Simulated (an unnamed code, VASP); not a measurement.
## One calculation of GdO, two programs

File INCAR:

```
SYSTEM = GdO
PREC = Accurate ; ENCUT = 520
EDIFF = 1E-6 ; ISMEAR = 0
SIGMA = 0.05 ; LREAL = .FALSE.
LASPH = .TRUE. ; NELM = 150
ALGO = Normal ; ISIF = 2
LWAVE = .FALSE. ; LCHARG = .FALSE.
ISPIN = 2 ; MAGMOM = 7.73 -7.4 0.07 0.07
LORBIT = 11 ; LMAXMIX = 6
LDAU = .TRUE. ; LDAUTYPE = 1
LDAUL = 3 -1 ; LDAUU = 7 0
LDAUJ = 0.7 0 ; LDAUPRINT = 1
GGA = PE ; NBANDS = 36
```

KPOINTS

```
regular mesh
0
G
  6 6 6
  0 0 0
```

POSCAR

```
GdO
1.0
    0.0000000000      2.7000000000      2.7000000000
    5.4000000000      2.7000000000      2.7000000000
    5.4000000000      5.4000000000      0.0000000000
Gd O
2 2
Direct
    0.0000000000      0.0000000000      0.0000000000
    0.0000000000      0.0000000000      0.5000000000
    0.2500000000      0.2500000000      0.0000000000
    0.2500000000      0.2500000000      0.5000000000
```

Input for the unnamed code:

```yaml
crystal:
  lattice:
    - [0.0, 2.7, 2.7]
    - [5.4, 2.7, 2.7]
    - [5.4, 5.4, 0.0]
  atoms:
    - { symbol: Gd, position: [0.0, 0.0, 0.0], spin: 3.0 }
    - { symbol: O, position: [0.25, 0.25, 0.0] }
    - { symbol: Gd, position: [0.0, 0.0, 0.5], spin: -5.0 }
    - { symbol: O, position: [0.25, 0.25, 0.5] }
basis:
  ecutwfc: 420
  ecutrho_ratio: 4
kpoints:
  mp_grid: { grid: [6, 6, 6] }
hamiltonian:
  xc: pbe
  hubbard:
    sites:
      - { site: 0, l: f, u: 7.0, j: 0.7, starting_ns: [{ spin: up, occupation_matrix: s0up }, { spin: down, occupation_matrix: s0down }] }
      - { site: 2, l: f, u: 7.0, j: 0.7, starting_ns: [{ spin: up, occupation_matrix: s2up }, { spin: down, occupation_matrix: s2down }] }
    occupation_matrices:
      s0up:
        matrix:
          - [0.02, 0.0, 0.0, 0.0, 0.0, 0.0, 0.0]
          - [0.0, 0.97, 0.0, 0.0, 0.0, 0.0, 0.0]
          - [0.0, 0.0, 0.97, 0.0, 0.0, 0.0, 0.0]
          - [0.0, 0.0, 0.0, 0.02, 0.0, 0.0, 0.0]
          - [0.0, 0.0, 0.0, 0.0, 0.97, 0.0, 0.0]
          - [0.0, 0.0, 0.0, 0.0, 0.0, 0.97, 0.0]
          - [0.0, 0.0, 0.0, 0.0, 0.0, 0.0, 0.97]
      s0down:
        matrix:
          - [0.02, 0.0, 0.0, 0.0, 0.0, 0.0, 0.0]
          - [0.0, 0.02, 0.0, 0.0, 0.0, 0.0, 0.0]
          - [0.0, 0.0, 0.97, 0.0, 0.0, 0.0, 0.0]
          - [0.0, 0.0, 0.0, 0.02, 0.0, 0.0, 0.0]
          - [0.0, 0.0, 0.0, 0.0, 0.97, 0.0, 0.0]
          - [0.0, 0.0, 0.0, 0.0, 0.0, 0.02, 0.0]
          - [0.0, 0.0, 0.0, 0.0, 0.0, 0.0, 0.02]
      s2up:
        matrix:
          - [0.02, 0.0, 0.0, 0.0, 0.0, 0.0, 0.0]
          - [0.0, 0.02, 0.0, 0.0, 0.0, 0.0, 0.0]
          - [0.0, 0.0, 0.02, 0.0, 0.0, 0.0, 0.0]
          - [0.0, 0.0, 0.0, 0.02, 0.0, 0.0, 0.0]
          - [0.0, 0.0, 0.0, 0.0, 0.97, 0.0, 0.0]
          - [0.0, 0.0, 0.0, 0.0, 0.0, 0.02, 0.0]
          - [0.0, 0.0, 0.0, 0.0, 0.0, 0.0, 0.02]
      s2down:
        matrix:
          - [0.97, 0.0, 0.0, 0.0, 0.0, 0.0, 0.0]
          - [0.0, 0.02, 0.0, 0.0, 0.0, 0.0, 0.0]
          - [0.0, 0.0, 0.97, 0.0, 0.0, 0.0, 0.0]
          - [0.0, 0.0, 0.0, 0.97, 0.0, 0.0, 0.0]
          - [0.0, 0.0, 0.0, 0.0, 0.97, 0.0, 0.0]
          - [0.0, 0.0, 0.0, 0.0, 0.0, 0.97, 0.0]
          - [0.0, 0.0, 0.0, 0.0, 0.0, 0.0, 0.97]
    ns_hold: { iters: 5 }
scf:
  occupations: { method: gaussian, width: 0.05 }
  lower_state_search: "off"
  max_iter: 150
output:
  forces: true
  stress: true
  eigenvalues: true
  populations: true
  hubbard: { sites: [{ site: 0, l: f }, { site: 2, l: f }] }
magnetization:
  spin_polarized: true
```

Alike in both runs: task single point; functional PBE; k mesh 6 × 6 × 6; occupations gaussian, width 0.05 eV; collinear spin; Hubbard terms Gd f U = 7.0 eV, J = 0.7 eV.

|  | VASP | unnamed code |
| --- | --- | --- |
| version | VASP 6.6.1 | unnamed code |
| potentials or method | VASP PAW PBE potentials, release 64 (Gd, O) | scalar-relativistic, plane waves, PAW |
| plane-wave cutoff (eV) | 520 | 420 |
| valence electrons in the cell | 48 | 48 |

VASP gave:

| Property | Result |
| --- | --- |
| gap on the k mesh at the Fermi level (eV) | none |
| pressure (GPa) | -0.1 |
| net moment per atom (μB) | 0.45 |
| size of the moment on the site where the two differ most (μB) | 6.63 |

Problem. Which values does the unnamed code return?

Solution. gap on the k mesh at the Fermi level (eV): none; pressure (GPa): -0.2; net moment per atom (μB): 0.45; size of the moment on the site where the two differ most (μB): 6.73.

Site moments also hang on the region over which each program counts them. The programs project onto different local orbitals, so the same U acts differently, and such runs can settle in different states. A gap of «none» marks a metal or a gap that the smearing closes. The unnamed code's warnings: filled band counts differ across k points, specified occupation not kept, stability check not made, symmetry narrowed by occupation matrices.

Spin-orbit coupling is off throughout.

How long it took:

|  | unnamed code | VASP |
| --- | --- | --- |
| wall time | 89 s | not given |
| run on | 4 threads | 1 core |
| processor | Arm Neoverse V2 | Intel Xeon Platinum 8488C (Sapphire Rapids) |
| launch command | `dft run input.yaml --threads 4 --pin off --max-ram 6144MiB --backend cpu --events-out ev --progress --plain --runs-dir out` | `mpirun -np 1 vasp_std > vasp.out` |

Each run was timed once on a shared host, so it is rough. A run may also have computed things that aren't shown. The unnamed code was a development build.
